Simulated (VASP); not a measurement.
# SnO2 in VASP: notebook, part 2 of 2

VASP 6.6.1. The steps go on from the part before.

### 3 Single point, PBE

File INCAR:

```
SYSTEM = SnO2
ALGO     = Normal         ! electronic algorithm
EDIFF    = 1E-6           ! SCF threshold, eV
ENCUT    = 520            ! plane-wave cutoff, eV
GGA      = PE             ! functional
ISIF     = 2              ! what is computed and relaxed
ISMEAR   = 0              ! smearing method
LASPH    = .True.         ! aspherical terms in the spheres
LCHARG   = .True.         ! write CHGCAR
LELF     = .True.         ! ELF
LREAL    = .False.        ! projectors in reciprocal space
LVHAR    = .True.       
LWAVE    = .False.        ! write WAVECAR
NBANDS   = 35             ! bands
NELM     = 60             ! most SCF steps
PREC     = Accurate       ! precision mode
SIGMA    = 0.05           ! smearing width, eV
```

File KPOINTS:

```
k-points
0
Gamma
  6 6 8
  0 0 0
```

File POSCAR:

```
SnO2
1.0
    4.8023404495      0.0000000000      0.0000000000
    0.0000000000      4.8023540414      0.0000000000
    0.0000000000      0.0000000000      3.2723147823
Sn O
2 4
Direct
    0.5000000000      0.5000000000      0.5000000000
    0.0000000000      0.0000000000      0.0000000000
    0.3285422861      0.3286001785      0.0000000000
    0.8285422861      0.1713998215      0.5000000000
    0.1714577139      0.8286001785      0.5000000000
    0.6714577139      0.6713998215      0.0000000000
```

Potentials or basis: VASP PAW PBE potentials, release 64 (Sn_d, O).

Run with:

```sh
cat potpaw_PBE.64/Sn_d/POTCAR potpaw_PBE.64/O/POTCAR > POTCAR
mpirun -np 1 vasp_std > vasp.out
```

OUTCAR:

```text
SYSTEM = SnO2
   EDIFF = 1E-6
   ENCUT = 520
   GGA = PE
   ISIF = 2
   ISMEAR = 0
   LASPH = .True.
   LREAL = .False.
   NELM = 60
   PREC = Accurate

 ion  position               nearest neighbor table
   1  0.500  0.500  0.500-   3 2.01   6 2.01   3 2.01   6 2.01   5 2.23   4 2.23
   2  0.000  0.000  0.000-   4 2.01   5 2.01   4 2.01   5 2.01   3 2.23   6 2.23
   3  0.329  0.329  0.000-   1 2.01   1 2.01   2 2.23
   4  0.829  0.171  0.500-   2 2.01   2 2.01   1 2.23
   5  0.171  0.829  0.500-   2 2.01   2 2.01   1 2.23
[... 1122 lines left out ...]
  -------------------------------------------------------------------------------------
  Total        3.8457064      3.8409033      5.1551275     -0.0000000      0.0000000      0.0000000
  in kB       81.6440450     81.5420764    109.4429518     -0.0000000      0.0000000      0.0000000
  external PRESSURE =      90.8763577 kB  Pullay stress =       0.0000000 kB

 VOLUME and BASIS-vectors are now :
 -----------------------------------------------------------------------------
  energy-cutoff  :      520.00
  volume of cell :       75.47
      direct lattice vectors                 reciprocal lattice vectors
     4.802340449  0.000000000  0.000000000     0.208231801  0.000000000  0.000000000
     0.000000000  4.802354041  0.000000000     0.000000000  0.208231211  0.000000000
     0.000000000  0.000000000  3.272314782     0.000000000  0.000000000  0.305594072

 POSITION                                       TOTAL-FORCE (eV/Angst)
 -----------------------------------------------------------------------------------
      2.40117      2.40118      1.63616         0.000000      0.000000      0.000000
      0.00000      0.00000      0.00000         0.000000      0.000000      0.000000
      1.57777      1.57805      0.00000        -2.522771     -2.522478      0.000000
      3.97894      0.82312      1.63616        -2.522771      2.522478      0.000000
      0.82340      3.97923      1.63616         2.522771     -2.522478      0.000000
      3.22457      3.22430      0.00000         2.522771      2.522478      0.000000
 -----------------------------------------------------------------------------------
    total drift:                                0.000000      0.000000      0.000000

  FREE ENERGIE OF THE ION-ELECTRON SYSTEM (eV)
  ---------------------------------------------------
  free  energy   TOTEN  =       -36.3048469413 eV

  energy  without entropy=      -36.3048469413  energy(sigma->0) =      -36.30484694
```

Run time: 84 s. Hardware: 1 thread of AMD EPYC 9R45 (Zen 5), shared host; peak memory 0.26 GiB.

What came out:

| Property | Result |
| --- | --- |
| Free energy | -36.3048 eV |
| Pressure | 9.1 GPa |
| Largest force | 3.568 eV/Å |
| Band gap on the k mesh | 0.95 eV |

Forces in eV/Å, atoms in the order of the input:
```
Sn   0.000  0.000  0.000
Sn   0.000  0.000  0.000
O   -2.523 -2.522  0.000
O   -2.523  2.522  0.000
O    2.523 -2.522  0.000
O    2.523  2.522  0.000
```

Stress tensor (GPa, compression positive):
```
 8.16  0.00  0.00
 0.00  8.15  0.00
 0.00  0.00 10.94
```

Levels at points of the mesh, in eV from the valence-band top:
| k point | band 22 | band 23 | band 24 | band 25 | band 26 | band 27 | band 28 | band 29 | band 30 | band 31 |
| --- | --- | --- | --- | --- | --- | --- | --- | --- | --- | --- |
| (0.00, 0.00, 0.00) | -1.14 | -1.14 | -0.55 | -0.55 | 0.00 | 0.95 | 4.80 | 6.25 | 6.26 | 10.72 |
| (0.50, 0.00, 0.00) | -1.39 | -1.12 | -1.12 | -0.68 | -0.68 | 3.85 | 3.85 | 6.46 | 6.46 | 9.77 |
| (0.00, 0.50, 0.00) | -1.39 | -1.12 | -1.12 | -0.68 | -0.68 | 3.85 | 3.85 | 6.46 | 6.46 | 9.77 |
| (0.50, 0.50, 0.00) | -1.20 | -1.13 | -1.13 | -0.73 | -0.73 | 3.72 | 3.72 | 6.85 | 6.85 | 10.00 |
| (0.00, 0.00, 0.50) | -1.68 | -1.39 | -1.39 | -1.33 | -1.33 | 6.27 | 6.27 | 9.13 | 9.13 | 9.43 |
| (0.50, 0.00, 0.50) | -1.62 | -0.96 | -0.96 | -0.36 | -0.36 | 6.58 | 6.58 | 7.36 | 7.36 | 10.07 |
| (0.00, 0.50, 0.50) | -1.62 | -0.96 | -0.96 | -0.36 | -0.36 | 6.58 | 6.58 | 7.36 | 7.36 | 10.07 |
| (0.50, 0.50, 0.50) | -1.68 | -1.19 | -1.19 | -0.72 | -0.72 | 5.63 | 5.63 | 7.85 | 7.85 | 10.25 |

Caveat: the cell stands under pressure; spin-orbit coupling is left out, which moves the levels of the heavy elements; forces of over 1 eV/Å act on the atoms, so gaps and moduli don't describe the material at rest.

### 4 Single point, PBE

File INCAR:

```
ALGO = Normal
EDIFF = 1E-6
ENCUT = 520
GGA = PE
ISIF = 2
ISMEAR = 0
LASPH = True
LCHARG = False
LREAL = False
LWAVE = False
NBANDS = 35
NELM = 60
PREC = Accurate
SIGMA = 0.05
```

File KPOINTS:

```
k-points
0
Gamma
  6 6 8
```

File POSCAR:

```
SnO2
1.0
    4.9639256357      0.0000000000      0.0000000000
    0.0000000000      4.9639396849      0.0000000000
    0.0000000000      0.0000000000      3.0627421172
Sn O
2 4
Direct
    0.5000000000      0.5000000000      0.5000000000
    0.0000000000      0.0000000000      0.0000000000
    0.2699560347      0.2700139271      0.0000000000
    0.7699560347      0.2299860729      0.5000000000
    0.2300439653      0.7700139271      0.5000000000
    0.7300439653      0.7299860729      0.0000000000
```

Run with:

```sh
cat potpaw_PBE.64/Sn_d/POTCAR potpaw_PBE.64/O/POTCAR > POTCAR
mpirun -np 1 vasp_std > vasp.out
```

It took 95 s on 1 thread of AMD EPYC 9R45 (Zen 5), shared host; peak memory 0.26 GiB.

The run converged. Its results:

- Free energy: -35.0214 eV
- Pressure: 6.3 GPa
- Largest force: 3.983 eV/Å
- Band gap on the k mesh: 0.11 eV (least direct gap 0.51 eV)

Forces in eV/Å, atoms in the order of the input:
```
Sn   0.000  0.000  0.000
Sn   0.000  0.000  0.000
O    2.816  2.817  0.000
O    2.816 -2.817  0.000
O   -2.816  2.817  0.000
O   -2.816 -2.817  0.000
```

Stress tensor (GPa, compression positive):
```
 3.27  0.00  0.00
 0.00  3.29  0.00
 0.00  0.00 12.46
```

Levels at points of the mesh, in eV from the valence-band top:
| k point | band 24 | band 25 | band 26 | band 27 | band 28 | band 29 |
| --- | --- | --- | --- | --- | --- | --- |
| (0.00, 0.00, 0.00) | -0.86 | -0.86 | -0.39 | 0.11 | 6.20 | 6.20 |
| (0.50, 0.00, 0.00) | -0.95 | -0.50 | -0.50 | 3.45 | 3.45 | 7.98 |
| (0.00, 0.50, 0.00) | -0.95 | -0.50 | -0.50 | 3.45 | 3.45 | 7.98 |
| (0.50, 0.50, 0.00) | -1.09 | -1.01 | -1.01 | 4.60 | 4.60 | 7.72 |
| (0.00, 0.00, 0.50) | -1.51 | -1.18 | -1.18 | 4.89 | 4.89 | 6.98 |
| (0.50, 0.00, 0.50) | -1.05 | -0.77 | -0.77 | 5.23 | 5.23 | 5.38 |
| (0.00, 0.50, 0.50) | -1.05 | -0.77 | -0.77 | 5.23 | 5.23 | 5.38 |
| (0.50, 0.50, 0.50) | -0.81 | -0.65 | -0.65 | 2.16 | 2.16 | 8.54 |

Caveat: the stress differs along the axes, from 3 to 12 GPa; semilocal functionals underestimate gaps, and a narrow one can read as zero; spin-orbit coupling is left out, which moves the levels of the heavy elements; forces of over 1 eV/Å act on the atoms, so gaps and moduli don't describe the material at rest. A k mesh can miss the band edges.

### 5 Single point, PBE

File INCAR:

```
SYSTEM = SnO2
PREC = Accurate
ENCUT = 520
EDIFF = 1E-6
ISMEAR = 0
SIGMA = 0.05
LREAL = .FALSE.
LASPH = .TRUE.
NELM = 80
ALGO = Normal
ISIF = 2
LWAVE = .FALSE.
LCHARG = .FALSE.
GGA = PE
NBANDS = 35
```

File KPOINTS:

```
regular mesh
0
G
  6 6 8
  0 0 0
```

File POSCAR:

```
SnO2
1.0
    4.8539386023      0.0000000000      0.0000000000
    0.0000000000      4.8539523402      0.0000000000
    0.0000000000      0.0000000000      3.2031140837
Sn O
2 4
Direct
    0.5000000000      0.5000000000      0.5000000000
    0.0000000000      0.0000000000      0.0000000000
    0.3138957232      0.3139536156      0.0000000000
    0.8138957232      0.1860463844      0.5000000000
    0.1861042768      0.8139536156      0.5000000000
    0.6861042768      0.6860463844      0.0000000000
```

Potentials or basis: VASP PAW PBE potentials, release 64 (Sn_d, O).

Run with:

```sh
cat potpaw_PBE.64/Sn_d/POTCAR potpaw_PBE.64/O/POTCAR > POTCAR
mpirun -np 1 vasp_std > vasp.out
```

OUTCAR:

```text
SYSTEM = SnO2
   PREC = Accurate
   ENCUT = 520
   EDIFF = 1E-6
   ISMEAR = 0
   LREAL = .FALSE.
   LASPH = .TRUE.
   NELM = 80
   ISIF = 2
   GGA = PE

 ion  position               nearest neighbor table
   1  0.500  0.500  0.500-   3 2.05   6 2.05   3 2.05   6 2.05   5 2.15   4 2.15
   2  0.000  0.000  0.000-   4 2.05   5 2.05   4 2.05   5 2.05   3 2.15   6 2.15
   3  0.314  0.314  0.000-   1 2.05   1 2.05   2 2.15
   4  0.814  0.186  0.500-   2 2.05   2 2.05   1 2.15
   5  0.186  0.814  0.500-   2 2.05   2 2.05   1 2.15
   6  0.686  0.686  0.000-   1 2.05   1 2.05   2 2.15

[... 1120 lines left out ...]
  -------------------------------------------------------------------------------------
  Total        0.9389142      0.9382354      3.3742919      0.0000000      0.0000000      0.0000000
  in kB       19.9330738     19.9186648     71.6359528      0.0000000      0.0000000      0.0000000
  external PRESSURE =      37.1625638 kB  Pullay stress =       0.0000000 kB

 VOLUME and BASIS-vectors are now :
 -----------------------------------------------------------------------------
  energy-cutoff  :      520.00
  volume of cell :       75.47
      direct lattice vectors                 reciprocal lattice vectors
     4.853938602  0.000000000  0.000000000     0.206018263  0.000000000  0.000000000
     0.000000000  4.853952340  0.000000000     0.000000000  0.206017680  0.000000000
     0.000000000  0.000000000  3.203114084     0.000000000  0.000000000  0.312196186

 POSITION                                       TOTAL-FORCE (eV/Angst)
 -----------------------------------------------------------------------------------
      2.42697      2.42698      1.60156         0.000000      0.000000      0.000000
      0.00000      0.00000      0.00000         0.000000      0.000000      0.000000
      1.52363      1.52392      0.00000        -0.793825     -0.793906      0.000000
      3.95060      0.90306      1.60156        -0.793825      0.793906      0.000000
      0.90334      3.95089      1.60156         0.793825     -0.793906      0.000000
      3.33031      3.33004      0.00000         0.793825      0.793906     -0.000000
 -----------------------------------------------------------------------------------
    total drift:                               -0.000000      0.000000     -0.000000

  FREE ENERGIE OF THE ION-ELECTRON SYSTEM (eV)
  ---------------------------------------------------
  free  energy   TOTEN  =       -37.1846606274 eV

  energy  without entropy=      -37.1846606274  energy(sigma->0) =      -37.18466063
```

OSZICAR:

```text
N       E                     dE             d eps       ncg     rms          rms(c)
DAV:   1     0.635436398403E+03    0.63544E+03   -0.25551E+04  6150   0.228E+03
DAV:   2     0.596032103586E+02   -0.57583E+03   -0.54317E+03  5984   0.611E+02
DAV:   3    -0.381464231105E+02   -0.97750E+02   -0.95863E+02  6128   0.209E+02
DAV:   4    -0.432617221973E+02   -0.51153E+01   -0.50785E+01  7018   0.516E+01
DAV:   5    -0.433928747877E+02   -0.13115E+00   -0.13097E+00  7022   0.877E+00    0.158E+01
DAV:   6    -0.371060338832E+02    0.62868E+01   -0.17947E+01  8788   0.644E+01    0.613E+00
DAV:   7    -0.372139968963E+02   -0.10796E+00   -0.20321E+00  6449   0.792E+00    0.320E+00
DAV:   8    -0.371913538566E+02    0.22643E-01   -0.18337E-01  8339   0.406E+00    0.752E-01
DAV:   9    -0.371837673289E+02    0.75865E-02   -0.36558E-02  9153   0.292E+00    0.131E-01
DAV:  10    -0.371845478679E+02   -0.78054E-03   -0.40974E-03  7025   0.542E-01    0.503E-02
DAV:  11    -0.371846618804E+02   -0.11401E-03   -0.21387E-04  8053   0.117E-01    0.179E-02
DAV:  12    -0.371846628697E+02   -0.98929E-06   -0.13402E-05  8059   0.242E-02    0.117E-02
DAV:  13    -0.371846606358E+02    0.22339E-05   -0.64032E-06  6561   0.382E-02    0.123E-03
DAV:  14    -0.371846606274E+02    0.84829E-08   -0.59963E-07  3452   0.547E-03
   1 F= -.37184661E+02 E0= -.37184661E+02  d E =-.441723E-14
```

Run time: 80 s. Hardware: 1 thread of AMD EPYC 9R45 (Zen 5), shared host; peak memory 0.26 GiB.

Results:

```yaml
Free_energy: -37.1847 eV
Pressure: 3.7 GPa
Largest_force: 1.123 eV/Å
Band_gap_on_the_k_mesh: 0.92 eV
```

Forces on the atoms (eV/Å):
```
Sn   0.000  0.000  0.000
Sn   0.000  0.000  0.000
O   -0.794 -0.794  0.000
O   -0.794  0.794  0.000
O    0.794 -0.794  0.000
O    0.794  0.794  0.000
```

Levels at points of the mesh, in eV from the valence-band top:
```
           k point  band 22  band 23  band 24  band 25  band 26  band 27  band 28  band 29  band 30  band 31
(0.00, 0.00, 0.00)    -1.17    -1.17    -0.73    -0.73     0.00     0.92     5.62     6.29     6.29    10.43
(0.50, 0.00, 0.00)    -1.75    -1.14    -1.14    -0.65    -0.65     3.95     3.95     6.86     6.86    10.09
(0.00, 0.50, 0.00)    -1.75    -1.14    -1.14    -0.65    -0.65     3.95     3.95     6.86     6.86    10.09
(0.50, 0.50, 0.00)    -1.63    -1.23    -1.23    -0.85    -0.85     4.23     4.23     7.18     7.18    10.20
(0.00, 0.00, 0.50)    -2.29    -1.47    -1.47    -1.21    -1.21     5.86     5.86     9.47     9.47     9.87
(0.50, 0.00, 0.50)    -1.59    -1.01    -1.01    -0.71    -0.71     6.10     6.10     7.55     7.55    10.73
(0.00, 0.50, 0.50)    -1.59    -1.01    -1.01    -0.71    -0.71     6.10     6.10     7.55     7.55    10.73
(0.50, 0.50, 0.50)    -2.25    -1.01    -1.01    -0.79    -0.79     4.81     4.81     8.35     8.35    10.75
```

Caveat: the stress differs along the axes, from 2 to 7 GPa; spin-orbit coupling is left out, which moves the levels of the heavy elements; forces of over 1 eV/Å act on the atoms, so gaps and moduli don't describe the material at rest.

### 6 Single point, PBE

File INCAR:

```
SYSTEM = SnO2
ALGO = Normal ; EDIFF = 1E-6
ENCUT = 520 ; GGA = PE
ISIF = 2 ; ISMEAR = 0
LASPH = .True. ; LCHARG = .False.
LREAL = .False. ; LWAVE = .False.
NBANDS = 35 ; NELM = 80
PREC = Accurate ; SIGMA = 0.05
```

File KPOINTS:

```
k-points
0
Gamma
  6 6 8
  0 0 0
```

Changes to POSCAR since step 5:

```diff
@@ -2,5 +2,5 @@
 1.0
-    4.8539386023      0.0000000000      0.0000000000
-    0.0000000000      4.8539523402      0.0000000000
-    0.0000000000      0.0000000000      3.2031140837
+    4.9075720859      0.0000000000      0.0000000000
+    0.0000000000      4.9075859756      0.0000000000
+    0.0000000000      0.0000000000      3.1334847768
 Sn O
```

Potentials or basis: VASP PAW PBE potentials, release 64 (Sn_d, O).

Run with:

```sh
cat potpaw_PBE.64/Sn_d/POTCAR potpaw_PBE.64/O/POTCAR > POTCAR
mpirun -np 1 vasp_std > vasp.out
```

Run time: 70 s. Hardware: 1 thread of AMD EPYC 9R45 (Zen 5), shared host; peak memory 0.26 GiB.

It converged, with:

| Property | Result |
| --- | --- |
| Free energy | -37.0937 eV |
| Pressure | 6.0 GPa |
| Largest force | 1.201 eV/Å |
| Band gap on the k mesh | 1.11 eV |

Forces on the atoms (eV/Å):
```
Sn   0.000  0.000  0.000
Sn   0.000  0.000  0.000
O   -0.850 -0.850  0.000
O   -0.850  0.850  0.000
O    0.850 -0.850  0.000
O    0.850  0.850  0.000
```

Stress tensor (GPa, compression positive):
```
 1.80  0.00  0.00
 0.00  1.80  0.00
 0.00  0.00 14.31
```

Levels at points of the mesh, in eV from the valence-band top:
```csv
k point,band 24,band 25,band 26,band 27,band 28,band 29
"(0.00, 0.00, 0.00)",-0.76,-0.76,0.00,1.11,5.96,6.53
"(0.50, 0.00, 0.00)",-1.04,-0.69,-0.69,4.05,4.05,7.14
"(0.00, 0.50, 0.00)",-1.04,-0.69,-0.69,4.05,4.05,7.14
"(0.50, 0.50, 0.00)",-1.12,-0.90,-0.90,4.40,4.40,7.37
"(0.00, 0.00, 0.50)",-1.45,-1.20,-1.20,5.94,5.94,9.43
"(0.50, 0.00, 0.50)",-1.03,-0.75,-0.75,6.16,6.16,7.43
"(0.00, 0.50, 0.50)",-1.03,-0.75,-0.75,6.16,6.16,7.43
"(0.50, 0.50, 0.50)",-1.02,-0.82,-0.82,4.85,4.85,8.33
```

Caveat: the stress differs along the axes, from 2 to 14 GPa; spin-orbit coupling is left out, which moves the levels of the heavy elements; forces of over 1 eV/Å act on the atoms, so gaps and moduli don't describe the material at rest.

### 7 Summary

```tsv
cell	gap on the mesh (eV)	pressure (GPa)	largest force (eV/Å)
a = 4.964, b = 4.964, c = 3.063 Å, 6 atoms, atomic positions A	0.35	0.9	1.64
a = 4.802, b = 4.802, c = 3.272 Å, 6 atoms, atomic positions B	0.95	9.1	3.57
a = 4.964, b = 4.964, c = 3.063 Å, 6 atoms, atomic positions C	0.11	6.3	3.98
a = 4.854, b = 4.854, c = 3.203 Å, 6 atoms, atomic positions D	0.92	3.7	1.12
a = 4.908, b = 4.908, c = 3.133 Å, 6 atoms, atomic positions D	1.11	6.0	1.20
```

Alike in all rows: task single point; level PBE; potentials or basis VASP PAW PBE potentials, release 64 (Sn_d, O); no spin polarisation; k mesh 6 × 6 × 8; cutoff (eV) 520; smearing gaussian 0.05 eV.

Caveats: spin-orbit coupling is left out, which moves the levels of the heavy elements; forces of over 1 eV/Å act on the atoms, so gaps and moduli don't describe the material at rest; semilocal functionals underestimate gaps, and a narrow one can read as zero (at least some runs); the stress differs along the axes, from -5 to 12 GPa (at least some runs); the cell stands under pressure (at least some runs); the stress differs along the axes, from 3 to 12 GPa (at least some runs); the stress differs along the axes, from 2 to 7 GPa (at least some runs).

Absolute energies hang on the potentials; compare differences alone.
